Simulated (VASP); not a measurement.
# WS2 in VASP: single point with PBEsol+D3(BJ)

Aim: the single point of WS2 with PBEsol+D3(BJ).

Program: VASP 6.6.1. These are calculated values, not measurements. Logs are shortened: lines on timing, memory, paths and dates and some standing lists are left out, and cuts for length are marked.

**1. The cell of the first run**

The cell holds a sheet with vacuum, 3 atoms: a = 3.124 Å, b = 3.124 Å, c = 30.080 Å, α = 90.00°, β = 90.00°, γ = 120.00°.

**2. Single point, PBEsol+D3(BJ)**

Input file INCAR:

```
SYSTEM = WS2
PREC     = Accurate       ! precision mode
ENCUT    = 400            ! plane-wave cutoff, eV
EDIFF    = 1E-6           ! SCF threshold, eV
ISMEAR   = 0              ! smearing method
SIGMA    = 0.03           ! smearing width, eV
LREAL    = .FALSE.        ! projectors in reciprocal space
LASPH    = .TRUE.         ! aspherical terms in the spheres
NELM     = 120            ! most SCF steps
ALGO     = Normal         ! electronic algorithm
ISIF     = 2              ! what is computed and relaxed
LWAVE    = .FALSE.        ! write WAVECAR
LCHARG   = .FALSE.        ! write CHGCAR
LDIPOL   = .TRUE.       
IDIPOL   = 3            
DIPOL    = 0.5 0.5 0.285
GGA      = PS             ! functional
IVDW     = 12             ! dispersion correction
NBANDS   = 20             ! bands
GGA_COMPAT= .FALSE.      
NELMDL   = -8
```

Input file KPOINTS:

```
regular mesh
0
G
  12 12 1
  0 0 0
```

Input file POSCAR:

```
WS2
1.0
    3.1238469200      0.0000000000      0.0000000000
   -1.5619234600      2.7053307902      0.0000000000
    0.0000000000      0.0000000000     30.0800000023
S W
2 1
Direct
    0.6666666667      0.3333333333      0.2326289457
    0.6666666667      0.3333333333      0.3371848840
    0.3333333333      0.6666666667      0.2849069149
```

Potentials or basis: VASP PAW PBE potentials, release 64 (S, W_sv).

On the command line:

```
$ cat potpaw_PBE.64/S/POTCAR potpaw_PBE.64/W_sv/POTCAR > POTCAR
$ mpirun -np 1 vasp_std > vasp.out
```

OUTCAR:

```text
SYSTEM = WS2
   PREC = Accurate
   ENCUT = 400
   EDIFF = 1E-6
   ISMEAR = 0
   LREAL = .FALSE.
   LASPH = .TRUE.
   NELM = 120
   ISIF = 2
   GGA = PS
   IVDW = 12
   NELMDL = -8
 IVDW          = 12

 ion  position               nearest neighbor table
   1  0.667  0.333  0.233-   3 2.39   3 2.39   3 2.39
   2  0.667  0.333  0.337-   3 2.39   3 2.39   3 2.39
   3  0.333  0.667  0.285-   2 2.39   2 2.39   2 2.39   1 2.39   1 2.39   1 2.39

  LATTYP: Found a hexagonal cell.
 ALAT       =     3.1238469200
 C/A-ratio  =     9.6291530195

  Lattice vectors:

 A1 = (   3.1238469200,   0.0000000000,   0.0000000000)
 A2 = (  -1.5619234600,   2.7053307902,   0.0000000000)
 A3 = (   0.0000000000,   0.0000000000,  30.0800000023)

Analysis of symmetry for initial positions (statically):
=====================================================================
 Subroutine PRICEL returns:
 Original cell was already a primitive cell.

 Routine SETGRP: Setting up the symmetry group for a
 hexagonal supercell.

 Subroutine GETGRP returns: Found 12 space group operations
 (whereof  6 operations were pure point group operations)
 out of a pool of 24 trial point group operations.

The static configuration has the point symmetry C_3v.
 The point group associated with its full space group is D_3h.

Analysis of symmetry for dynamics (positions and initial velocities):
=====================================================================
 Subroutine PRICEL returns:
 Original cell was already a primitive cell.

 Routine SETGRP: Setting up the symmetry group for a
 hexagonal supercell.

 Subroutine GETGRP returns: Found 12 space group operations
 (whereof  6 operations were pure point group operations)
 out of a pool of 24 trial point group operations.

The dynamic configuration has the point symmetry C_3v.
 The point group associated with its full space group is D_3h.

 Subroutine INISYM returns: Found 12 space group operations
 (whereof  6 operations are pure point group operations),
 and found     1 'primitive' translations

----------------------------------------------------------------------------------------

                                     Primitive cell

  volume of cell :     254.2073

  direct lattice vectors                    reciprocal lattice vectors
     3.123846920  0.000000000  0.000000000     0.320118119  0.184820282  0.000000000
    -1.561923460  2.705330790  0.000000000     0.000000000  0.369640564  0.000000000
     0.000000000  0.000000000 30.080000002     0.000000000  0.000000000  0.033244681

  length of vectors
     3.123846920  3.123846920 30.080000002     0.369640564  0.369640564  0.033244681

  position of ions in fractional coordinates (direct lattice)
     0.666666667  0.333333333  0.232628946
     0.666666667  0.333333333  0.337184884
     0.333333333  0.666666667  0.284906915

  ion indices of the primitive-cell ions
   primitive index   ion index
                 1           1
                 2           2
                 3           3

----------------------------------------------------------------------------------------

 KPOINTS: regular mesh

Automatic generation of k-mesh.
 Grid dimensions read from file:
 generate k-points for:   12   12    1

 Generating k-lattice:

  Cartesian coordinates                     Fractional coordinates (reciprocal lattice)
     0.026676510  0.015401690  0.000000000     0.083333333  0.000000000  0.000000000
     0.000000000  0.030803380  0.000000000     0.000000000  0.083333333  0.000000000
     0.000000000  0.000000000  0.033244681     0.000000000  0.000000000  1.000000000

  Length of vectors
     0.030803380  0.030803380  0.033244681

  Shift w.r.t. Gamma in fractional coordinates (k-lattice)
     0.000000000  0.000000000  0.000000000

 Subroutine IBZKPT returns following result:
 ===========================================

 Found     19 irreducible k-points:

 Following reciprocal coordinates:
            Coordinates               Weight
  0.000000  0.000000  0.000000      1.000000
  0.083333 -0.000000  0.000000      6.000000
  0.166667  0.000000  0.000000      6.000000
  0.250000  0.000000  0.000000      6.000000
  0.333333  0.000000  0.000000      6.000000
  0.416667  0.000000  0.000000      6.000000
[... 11 lines left out ...]
  0.333333  0.250000  0.000000     12.000000
  0.333333  0.333333  0.000000      2.000000
   k-points           NKPTS =     19   k-points in BZ     NKDIM =     19   number of bands    NBANDS=     20
   number of dos      NEDOS =    301   number of ions     NIONS =      3
   total plane-waves  NPLWV =  78400
   dimension x,y,z NGX =    20 NGY =   20 NGZ =  196
   dimension x,y,z NGXF=    40 NGYF=   40 NGZF=  392
   ions per type =               2   1
   NGX,Y,Z   is equivalent  to a cutoff of  10.64, 10.64, 10.83 a.u.
   NGXF,Y,Z  is equivalent  to a cutoff of  21.29, 21.29, 21.67 a.u.
 SYSTEM =  WS2
   PREC   = accura    normal or accurate (medium, high low for compatibility)
   ISTART =      0    job   : 0-new  1-cont  2-samecut
   ICHARG =      2    charge: 1-file 2-atom 10-const
   ISPIN  =      1    spin polarized calculation?
   LNONCOLLINEAR =      F non collinear calculations
   LSORBIT =      F    spin-orbit coupling
   LASPH  =      T    aspherical Exc in radial PAW
   ENCUT  =  400.0 eV  29.40 Ry    5.42 a.u.   5.09  5.09 49.05*2*pi/ulx,y,z
   NELM   =    120;   NELMIN=  2; NELMDL= -8     # of ELM steps
   EDIFF  = 0.1E-05   stopping-criterion for ELM
   LREAL  =      F    real-space projection
   EDIFFG = 0.1E-04   stopping-criterion for IOM
   NSW    =      0    number of steps for IOM
   IBRION =     -1    ionic relax: 0-MD 1-quasi-New 2-CG
   NFREE  =      0    steps in history (QN), initial steepest desc. (CG)
   ISIF   =      2    stress and relaxation
   ISYM   =      2    0-nonsym 1-usesym 2-fastsym
   POTIM  = 0.5000    time-step for ionic-motion
   TEBEG  =    0.0;   TEEND  =   0.0 temperature during run
   PSTRESS=    0.0 pullay stress
   NELECT =      26.0000    total number of electrons
   NUPDOWN=      -1.0000    fix difference up-down
   EMIN   =  10.00;   EMAX   =-10.00  energy-range for DOS
   EFERMI =   0.00;   METHOD = LEGACY
   ISMEAR =     0;   SIGMA  =   0.03  broadening in eV -4-tet -1-fermi 0-gaus
   EFERMI_NEDOS =   21; number of points for ismear=-14 and -15
   IALGO  =     38    algorithm
   IMIX   =      4    mixing-type and parameters
     AMIX     =   0.40;   BMIX     =  1.00
     AMIX_MAG =   1.60;   BMIX_MAG =  1.00
  volume/ion in A,a.u.               =      84.74       571.83
  Fermi-wavevector in a.u.,A,eV,Ry     =   0.765602  1.446779  7.975015  0.586147
  Thomas-Fermi vector in A             =   1.865759
   LORBIT       =      0    0 simple, 1 ext, 2 COOP (PROOUT), +10 PAW based schemes
   GGA     = PS    functional components
   LHFCALC =     F    Hartree Fock is set to
   AEXX    =    0.0000 exact exchange contribution
   IVDW    =    12    specifies the selected vdW correction
   LEPSILON=     F    determine dielectric tensor
   LRPA    =     F    only Hartree local field effects (RPA)
 non-spin polarized calculation
 Gauss-broadening in eV      SIGMA  =   0.03
  energy-cutoff  :      400.00
  volume of cell :      254.21
 maximum number of plane-waves:      4653
   NGX = 11   NGY = 11   NGZ = 99

 dipolmoment           0.000000      0.000000     -0.000026 electrons x Angstroem

 number of electron      26.0000005 magnetization

 dipolmoment           0.000000      0.000000      0.000005 electrons x Angstroem

 Free energy of the ion-electron system (eV)
  ---------------------------------------------------
  ext. energy  EPLUGINS =         0.00000000
  ---------------------------------------------------
  free energy    TOTEN  =       -25.24178958 eV

  energy without entropy =      -25.24178958  energy(sigma->0) =      -25.24178958

 E-fermi :  -2.8903     XC(G=0):  -2.6364

 val. band max:       -3.0787397567   @ k =   0.3333   0.3333   0.0000
 cond. band min:      -1.0882199482   @ k =   0.1667   0.1667   0.0000
 fundamental gap:      1.9905198085
 Fermi energy:        -2.8903484708

 k-point     1 :       0.0000    0.0000    0.0000
  band No.  band energies     occupation
      1     -76.9577      2.00000
      2     -41.2547      2.00000
      3     -41.0333      2.00000
      4     -41.0333      2.00000
      5     -18.0491      2.00000
      6     -16.3553      2.00000
[... 12 lines left out ...]
     19       2.2967      0.00000
     20       2.5895      0.00000

 k-point     2 :       0.0833   -0.0000    0.0000
  band No.  band energies     occupation
      1     -76.9562      2.00000
      2     -41.2496      2.00000
      3     -41.0615      2.00000
      4     -41.0398      2.00000
      5     -17.9247      2.00000
      6     -16.3086      2.00000
[... 12 lines left out ...]
     19       2.4404      0.00000
     20       2.7917      0.00000

 k-point     3 :       0.1667    0.0000    0.0000
  band No.  band energies     occupation
      1     -76.9522      2.00000
      2     -41.2356      2.00000
      3     -41.1378      2.00000
      4     -41.0575      2.00000
      5     -17.5696      2.00000
      6     -16.1758      2.00000
[... 12 lines left out ...]
     19       2.8587      0.00000
     20       3.2344      0.00000

 k-point     4 :       0.2500    0.0000    0.0000
  band No.  band energies     occupation
      1     -76.9466      2.00000
      2     -41.2405      2.00000
      3     -41.2164      2.00000
      4     -41.0816      2.00000
      5     -17.0397      2.00000
      6     -15.9797      2.00000
[... 314 lines left out ...]
 k-point    18 :       0.3333    0.2500    0.0000
  band No.  band energies     occupation
      1     -76.9335      2.00000
      2     -41.3706      2.00000
      3     -41.2484      2.00000
      4     -41.1708      2.00000
      5     -15.4464      2.00000
      6     -15.3717      2.00000
[... 12 lines left out ...]
     19       4.7961      0.00000
     20       6.1258      0.00000

 k-point    19 :       0.3333    0.3333    0.0000
  band No.  band energies     occupation
      1     -76.9328      2.00000
      2     -41.3379      2.00000
      3     -41.2983      2.00000
      4     -41.1682      2.00000
      5     -15.3400      2.00000
      6     -15.3223      2.00000
[... 12 lines left out ...]
     19       4.1870      0.00000
     20       6.3030      0.00000

------------------------ aborting loop because EDIFF is reached ----------------------------------------

 vacuum level on the upper side and lower side of the slab       (xc-potential included)        -0.007        -0.007

 Edisp (eV)   -0.75641

 E8    (eV) :    -0.5100

  FORCE on cell =-STRESS in cart. coord.  units (eV):
  Direction    XX          YY          ZZ          XY          YZ          ZX
  --------------------------------------------------------------------------------------
  -------------------------------------------------------------------------------------
  Total       0.03181     0.03181     0.03601    -0.00000     0.00000     0.00000
  in kB       0.20046     0.20046     0.22695    -0.00000     0.00000     0.00000
  external pressure =        0.21 kB  Pullay stress =        0.00 kB

 VOLUME and BASIS-vectors are now :
 -----------------------------------------------------------------------------
  energy-cutoff  :      400.00
  volume of cell :      254.21
      direct lattice vectors                 reciprocal lattice vectors
     3.123846920  0.000000000  0.000000000     0.320118119  0.184820282  0.000000000
    -1.561923460  2.705330790  0.000000000     0.000000000  0.369640564  0.000000000
     0.000000000  0.000000000 30.080000002     0.000000000  0.000000000  0.033244681

 POSITION                                       TOTAL-FORCE (eV/Angst)
 -----------------------------------------------------------------------------------
      1.56192      0.90178      6.99748        -0.000000     -0.000000     -0.020049
      1.56192      0.90178     10.14252         0.000000     -0.000000      0.020049
     -0.00000      1.80355      8.57000         0.000000      0.000000     -0.000000
 -----------------------------------------------------------------------------------
    total drift:                                0.000001     -0.000000      0.000219

  FREE ENERGIE OF THE ION-ELECTRON SYSTEM (eV)
  ---------------------------------------------------
  free  energy   TOTEN  =       -25.9981988936 eV

  energy  without entropy=      -25.9981988936  energy(sigma->0) =      -25.99819889

 vacuum level on the upper side and lower side of the slab         2.593         2.593
```

Run time: 3.1 min. Hardware: 1 thread of Intel Xeon (Emerald Rapids), shared host; peak memory 0.28 GiB.

Results:

| Quantity | Value |
| --- | --- |
| Free energy | -25.9982 eV |
| Largest force | 0.020 eV/Å |
| Band gap on the k mesh | 1.99 eV (least direct gap 2.04 eV) |
| Dispersion energy per atom | -0.252 eV |

Forces on the atoms (eV/Å):
```
S    0.000  0.000 -0.020
S    0.000  0.000  0.020
W    0.000  0.000  0.000
```

Levels at points of the mesh, in eV from the valence-band top:
| k point | band 9 | band 10 | band 11 | band 12 | band 13 | band 14 | band 15 | band 16 | band 17 | band 18 |
| --- | --- | --- | --- | --- | --- | --- | --- | --- | --- | --- |
| (0.00, 0.00, 0.00) | -2.82 | -2.28 | -1.52 | -1.52 | -0.22 | 3.05 | 3.05 | 3.20 | 3.20 | 5.15 |
| (0.50, 0.00, 0.00) | -4.57 | -3.43 | -2.26 | -1.13 | -0.99 | 3.11 | 3.48 | 4.10 | 4.90 | 5.25 |

Caveat: the PAW data sets were made with another functional, which shifts forces and pressure a little; spin-orbit coupling is left out, which moves the levels of the heavy elements.
